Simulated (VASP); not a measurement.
**GaP: single point with PBE**

Crystal: GaP.

```xyz
2
Lattice="0.0000 2.7252 2.7252 2.7252 0.0000 2.7252 2.7252 2.7252 0.0000" Properties=species:S:1:pos:R:3 pbc="T T T"
Ga    0.0000    0.1000    0.0000
P     1.3626    1.3626    1.3626
```

```json
{
 "Program": "VASP 6.6.1",
 "Task": "single point",
 "Functional": "PBE",
 "Potentials or basis": "VASP PAW PBE potentials, release 64 (Ga_d, P)",
 "Cutoff": "500 eV",
 "k mesh": "6 × 6 × 6",
 "Occupations": "gaussian, width 0.01 eV",
 "Spin": "no spin polarisation",
 "Dipole correction": "no",
 "Further INCAR settings": "ALGO = Normal; EDIFF = 1e-06; NBANDS = 16"
}
```

* Pressure: 2.8 GPa
* Largest force: 0.995 eV/Å
* Band gap on the k mesh: 1.19 eV (least direct gap 1.55 eV)

Forces in eV/Å, atoms in the order of the input:
```
Ga   0.000 -0.995  0.000
P    0.000  0.995  0.000
```

Stress tensor (GPa, compression positive):
```
2.93 0.00 3.06
0.00 2.49 0.00
3.06 0.00 2.93
```

Levels at points of the mesh, in eV from the valence-band top:
| k point | band 7 | band 8 | band 9 | band 10 | band 11 | band 12 |
| --- | --- | --- | --- | --- | --- | --- |
| (0.00, 0.00, 0.00) | -0.60 | -0.25 | 0.00 | 1.55 | 3.48 | 3.59 |
| (0.50, 0.00, 0.00) | -6.69 | -1.64 | -1.18 | 1.28 | 4.06 | 4.66 |
| (0.00, 0.50, 0.00) | -7.13 | -1.57 | -1.16 | 1.50 | 4.23 | 4.83 |
| (0.50, 0.50, 0.00) | -7.05 | -2.94 | -2.94 | 1.36 | 1.53 | 10.33 |
| (0.50, 0.00, 0.50) | -6.99 | -3.10 | -2.83 | 1.19 | 1.73 | 10.19 |

It took 32 s on 1 thread of Intel(R) Xeon(R) Platinum 8488C (Sapphire Rapids), with other jobs on the host, peak memory 0.16 GiB.

A k mesh can miss the band edges. As with any semilocal functional, this PBE gap is likely too small.
